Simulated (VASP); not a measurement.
A run of VASP 6.6.1 is set up as follows.

File INCAR:

```
SYSTEM = Bi3B
ALGO = Fast
EDIFF = 1E-6
EDIFFG = -0.04
ENCUT = 600
GGA = PE
IBRION = 2
ISIF = 3
ISMEAR = 0
LASPH = .True.
LCHARG = .False.
LREAL = .False.
LWAVE = .False.
NELM = 60
NSW = 90
PREC = Accurate
SIGMA = 0.1
```

File KPOINTS:

```
k-points
0
Gamma
  4 4 4
  0 0 0
```

Contents of POSCAR:

```
Bi3B
1.0
    4.5871815249      0.0000000000      0.0000000000
    0.0000000000      4.5871815249      0.0000000000
    0.0000000000      0.0000000000      4.5871815249
B Bi
1 3
Direct
    0.0000000000      0.0000000000      0.0000000000
    0.0000000000      0.5000000000      0.5000000000
    0.5000000000      0.0000000000      0.5000000000
    0.5000000000      0.5000000000      0.0000000000
```

Potentials or basis: VASP PAW PBE potentials, release 64 (B, Bi_d).

Launch:

```sh
$ cat potpaw_PBE.64/B/POTCAR potpaw_PBE.64/Bi_d/POTCAR > POTCAR
$ mpirun -np 1 vasp_std > vasp.out
```

Question: What does it give for the relaxed cell?

Answer: a = 4.799 Å, b = 4.799 Å, c = 4.799 Å, α = 90.00°, β = 90.00°, γ = 90.00°.

Question: What does it give for the space group after relaxing (to 0.1 Å)?

Answer: Pm-3m (No. 221).

Question: Predict the relaxed volume.

Answer: 27.64 Å³/atom.

Question: Predict the band gap on the k mesh.

Answer: Zero (bands 24 and 25 overlap by 3.53 eV).

The path:
```
step  energy change (eV)  largest force (eV/Å)  pressure (GPa)  volume (Å³)
   1              0.0000                0.0000            8.59        96.52
   2             -0.3087                0.0000           -2.15       115.76
   3             -0.3460                0.0000           -0.01       110.56
```

Caveat: spin-orbit coupling is left out, which moves the levels of the heavy elements.

The PBE cell relaxation behind this (4 atoms in its input) took 77 s on one MPI rank of AMD EPYC 9R45 (Zen 5). The host was shared with other jobs.
